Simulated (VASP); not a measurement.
# CoPdO2 (P1) in VASP: notebook, part 2 of 2

VASP 6.6.1.

## (3) Single point, r2SCAN+U, collinear spin, ferrimagnetic start

Contents of POSCAR:

```
CoPdO2
1.0
    1.4361110000      2.5298360000     -0.0132690000
   -1.4577630000      2.5423370000     -0.0136620000
    0.0080400000     -1.7232970000      5.9714560000
Pd Co O
1 1 2
Direct
    0.9161630000      0.0545730000      0.9546330000
    0.4940640000      0.5766840000      0.4864470000
    0.1415860000      0.1885830000      0.3285420000
    0.9939030000      0.8710630000      0.6319980000
```

Contents of INCAR.step1:

```
  PREC = Accurate
  ENCUT = 520
  ISMEAR = -5
  SIGMA = 0.0816
  LREAL = False
  LASPH = True
  NELM = 150
  ISPIN = 2
  MAGMOM = 1 -3 0 0
  LMAXMIX = 4
  LDAU = True
  LDAUTYPE = 2
  LDAUL = 2 2 -1
  LDAUU = 0.74 5.21 0
  LDAUJ = 0 0 0
  NBANDS = 28
  GGA = PE
  ALGO = Normal
  EDIFF = 1E-4
  LWAVE = True
  LCHARG = False
```

Contents of INCAR.step2:

```
  PREC = Accurate
  ENCUT = 520
  EDIFF = 1E-7
  ISMEAR = -1
  SIGMA = 0.0816
  LREAL = False
  LASPH = True
  NELM = 150
  ALGO = Normal
  ISIF = 2
  LWAVE = False
  LCHARG = False
  ISPIN = 2
  MAGMOM = 1 -3 0 0
  LORBIT = 10
  LMAXMIX = 4
  LDAU = True
  LDAUTYPE = 2
  LDAUL = 2 2 -1
  LDAUU = 0.74 5.21 0
  LDAUJ = 0 0 0
  LDAUPRINT = 1
  METAGGA = R2SCAN
  LMIXTAU = True
  NBANDS = 28
  ISTART = 1
```

Contents of KPOINTS:

```
Automatic mesh
0
Gamma
  7 7 3
  0 0.5 0
```

Potentials or basis: VASP PAW PBE potentials, release 64 (Pd, Co, O).

The run is started by

```console
$ cat potpaw_PBE.64/Pd/POTCAR potpaw_PBE.64/Co/POTCAR potpaw_PBE.64/O/POTCAR > POTCAR
$ cp INCAR.step1 INCAR
$ mpirun -np 1 vasp_std > vasp.out
$ cp INCAR.step2 INCAR
$ mpirun -np 1 vasp_std > vasp.out
```

OUTCAR:

```text
PREC = Accurate
   ENCUT = 520
   EDIFF = 1E-7
   ISMEAR = -1
   LREAL = False
   LASPH = True
   NELM = 150
   ISIF = 2
   ISPIN = 2
   LORBIT = 10
   METAGGA = R2SCAN
   ISTART = 1

 ion  position               nearest neighbor table
   1  0.916  0.055  0.955-   4 1.98   3 2.25   2 3.15
   2  0.494  0.577  0.486-   4 1.63   3 1.86   3 1.93   4 1.98   3 2.00   4 2.10   1 3.15
   3  0.142  0.189  0.329-   2 1.86   2 1.93   2 2.00   1 2.25
   4  0.994  0.871  0.632-   2 1.63   2 1.98   1 1.98   2 2.10

  LATTYP: Found a triclinic cell.
 ALAT       =     8.4712782932
 B/A-ratio  =     0.8761286198
 C/A-ratio  =     0.9045930602
 COS(alpha) =     0.0007945853
 COS(beta)  =     0.5810294855
 COS(gamma) =     0.8092608049

  Lattice vectors:

 A1 = (  -1.4224990000,  -5.8787120000,  -5.9312560000)
 A2 = (   2.9074860000,  -3.3613770000,  -5.9441320000)
 A3 = (  -5.7660960000,  -5.0471710000,   0.0261450000)

Analysis of symmetry for initial positions (statically):
=====================================================================
 Subroutine PRICEL returns:
 Original cell was already a primitive cell.

 Routine SETGRP: Setting up the symmetry group for a
 triclinic supercell.

 Subroutine GETGRP returns: Found  1 space group operations
 (whereof  1 operations were pure point group operations)
 out of a pool of  2 trial point group operations.

The static configuration has the point symmetry C_1 .

Analysis of symmetry for dynamics (positions and initial velocities):
=====================================================================
 Subroutine PRICEL returns:
 Original cell was already a primitive cell.

 Routine SETGRP: Setting up the symmetry group for a
 triclinic supercell.

[... 229 lines left out ...]

 number of electron      31.0000001 magnetization      -3.9601277

 Free energy of the ion-electron system (eV)
  ---------------------------------------------------
  ext. energy  EPLUGINS =         0.00000000
  ---------------------------------------------------
  free energy    TOTEN  =       -47.85023102 eV

  energy without entropy =      -47.83438913  energy(sigma->0) =      -47.84231008

 E-fermi :   6.6840     XC(G=0): -12.8145

 val. band max:        6.5988628650   @ k =   0.0000   0.3571   0.3333
 cond. band min:       6.7097450582   @ k =   0.0000   0.3571   0.3333
 fundamental gap:      0.1108821931
 Fermi energy:         6.6839979898

 spin component 1

 k-point     1 :       0.0000    0.0714   -0.0000
  band No.  band energies     occupation
      1     -14.5422      1.00000
      2     -12.0226      1.00000
      3      -0.9224      1.00000
      4       0.2136      1.00000
      5       1.6585      1.00000
      6       2.4781      1.00000
[... 1433 lines left out ...]
     26      22.6773      0.00000
     27      25.0270      0.00000

 [... further k-points ...]

 [bands above 27 left out]

------------------------ aborting loop because EDIFF is reached ----------------------------------------

  FORCE on cell =-STRESS in cart. coord.  units (eV):
  Direction    XX          YY          ZZ          XY          YZ          ZX
  --------------------------------------------------------------------------------------
  -------------------------------------------------------------------------------------
  Total        4.8034996      4.5702521      4.5040947      1.1311611     -0.7554672     -3.4530794
  in kB      175.8807904    167.3404021    164.9180417     41.4176157    -27.6615357   -126.4349716
  external PRESSURE =     169.3797447 kB  Pullay stress =       0.0000000 kB

 VOLUME and BASIS-vectors are now :
 -----------------------------------------------------------------------------
  energy-cutoff  :      520.00
  volume of cell :       43.76
      direct lattice vectors                 reciprocal lattice vectors
     1.436111000  2.529836000 -0.013269000     0.346409177  0.198935252  0.056944134
    -1.457763000  2.542337000 -0.013662000    -0.344718670  0.195985399  0.057023377
     0.008040000 -1.723297000  5.971456000    -0.000018931  0.000890440  0.167720342

 POSITION                                       TOTAL-FORCE (eV/Angst)
 -----------------------------------------------------------------------------------
      1.24383      0.81137      5.68765         0.814184      0.973335      2.200032
     -0.12723      1.87773      2.89036         4.047215      3.005064     -3.221768
     -0.06893      0.27146      1.95742        -0.366995     -1.650335     -3.169877
      0.16263      3.63983      3.74886        -4.494404     -2.328064      4.191612
 -----------------------------------------------------------------------------------
    total drift:                               -0.000416     -0.001737      0.000541

  FREE ENERGIE OF THE ION-ELECTRON SYSTEM (eV)
  ---------------------------------------------------
  free  energy   TOTEN  =       -47.8502310213 eV

  energy  without entropy=      -47.8343891317  energy(sigma->0) =      -47.84231008

 total charge

# of ion       s       p       d       tot
------------------------------------------
    1        0.423   0.355   8.494   9.272
    2        0.482   0.774   7.134   8.389
    3        1.569   3.498   0.000   5.068
    4        1.579   3.588   0.000   5.168
--------------------------------------------------
tot          4.054   8.216  15.627  27.897

 magnetization (x)

# of ion       s       p       d       tot
------------------------------------------
    1       -0.008  -0.007  -0.056  -0.071
    2       -0.030  -0.051  -3.244  -3.325
    3       -0.019  -0.280   0.000  -0.299
    4       -0.020  -0.251   0.000  -0.271
--------------------------------------------------
tot         -0.077  -0.589  -3.300  -3.967
```

OUTCAR.step1:

```text
PREC = Accurate
   ENCUT = 520
   ISMEAR = -5
   LREAL = False
   LASPH = True
   NELM = 150
[... 1702 lines left out ...]
     -0.12723      1.87773      2.89036         3.688195      2.759770     -2.941740
     -0.06893      0.27146      1.95742        -0.285247     -1.490856     -3.260097
      0.16263      3.63983      3.74886        -4.127877     -2.149464      4.097675
 -----------------------------------------------------------------------------------
    total drift:                               -0.003008     -0.001097     -0.000769

  FREE ENERGIE OF THE ION-ELECTRON SYSTEM (eV)
  ---------------------------------------------------
  free  energy   TOTEN  =       -20.3340113449 eV

  energy  without entropy=      -20.3340113449  energy(sigma->0) =      -20.33401134
```

Wall time 6.7 min (1 thread of Intel Xeon 6975P-C (Granite Rapids), shared host); peak memory 0.3 GiB.

Results:

```
Free energy                                           : -47.8502 eV
Pressure                                              : 16.9 GPa
Largest force                                         : 6.572 eV/Å
Net moment                                            : -3.96 μB per cell
Site moments                                          : Pd -0.07; Co -3.33; O -0.30, -0.27 μB
Valence electrons inside the program's atomic spheres : Pd 9.27; Co 8.39; O 5.07, 5.17
```

Forces in eV/Å, atoms in the order of the input:
```
Pd   0.814  0.973  2.200
Co   4.047  3.005 -3.222
O   -0.367 -1.650 -3.170
O   -4.494 -2.328  4.192
```

Eigenvalues of the final occupation matrices:
```csv
site,spin,trace,eigenvalues
site 1 d,1,4.24,0.59 0.88 0.89 0.94 0.94
site 1 d,2,4.29,0.61 0.88 0.90 0.95 0.95
site 2 d,1,1.96,0.11 0.13 0.24 0.50 0.97
site 2 d,2,5.22,0.99 1.00 1.01 1.07 1.15
```

Caveat: the k points lie up to 0.36 Å⁻¹ apart; the PAW data sets were made with another functional, which shifts forces and pressure a little; a cell with one magnetic atom can't hold antiferromagnetic order, which such compounds often take; tetrahedron occupations give inexact forces and stress in metals. The state reached can hang on the start; a lower one may exist.
